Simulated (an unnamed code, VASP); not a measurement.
# CsBr in VASP and in the unnamed code

```
Cs Br
1.0
     4.23429    0.00000    0.00000
     0.00000    4.23429    0.00000
     0.00000    0.00000    4.23429
Cs Br
1 1
Direct
  0.00000 0.00000 0.00000
  0.50000 0.50000 0.50000
```

Alike in both runs: task relaxation of the atoms; functional r2SCAN; k mesh 8 × 8 × 8; occupations fermi-dirac, width 0.02 eV; no spin polarisation.

|  | VASP | unnamed code |
| --- | --- | --- |
| version | VASP 6.6.1 | unnamed code |
| potentials or method | VASP PAW PBE potentials, release 64 (Cs_sv, Br) | PAW plane waves |
| plane-wave cutoff (eV) | 500 | 500 |
| valence electrons in the cell | 16 | 16 |

|  | VASP | unnamed code | unnamed code less VASP |
| --- | --- | --- | --- |
| gap on the k mesh at the Fermi level, each at its own relaxed structure (eV) | 5.35 | 5.36 | +0.006 |

VASP's potentials were made for PBE, not for r2SCAN. The unnamed code's warnings: stress scf threshold loose.

Neither program's run includes spin-orbit coupling. Noted on VASP's run: the relaxation stopped at its first step, so nothing moved.

How long it took:

|  | VASP | unnamed code |
| --- | --- | --- |
| wall time | not given | 4.5 s |
| run on | 1 core | 2 threads |
| processor | virtual AMD Turin | Intel Xeon Platinum 8488C (Sapphire Rapids) |
| launch command | `mpirun -np 1 vasp_std > vasp.out` | `dft run input.yaml --threads 2 --pin off --max-ram 5632MiB --backend cpu --events-out ev --progress --plain --runs-dir out` |

Each run was timed once on a host shared with other jobs, which can slow it. The unnamed code's time covers its whole relaxation. The unnamed code was a development build.
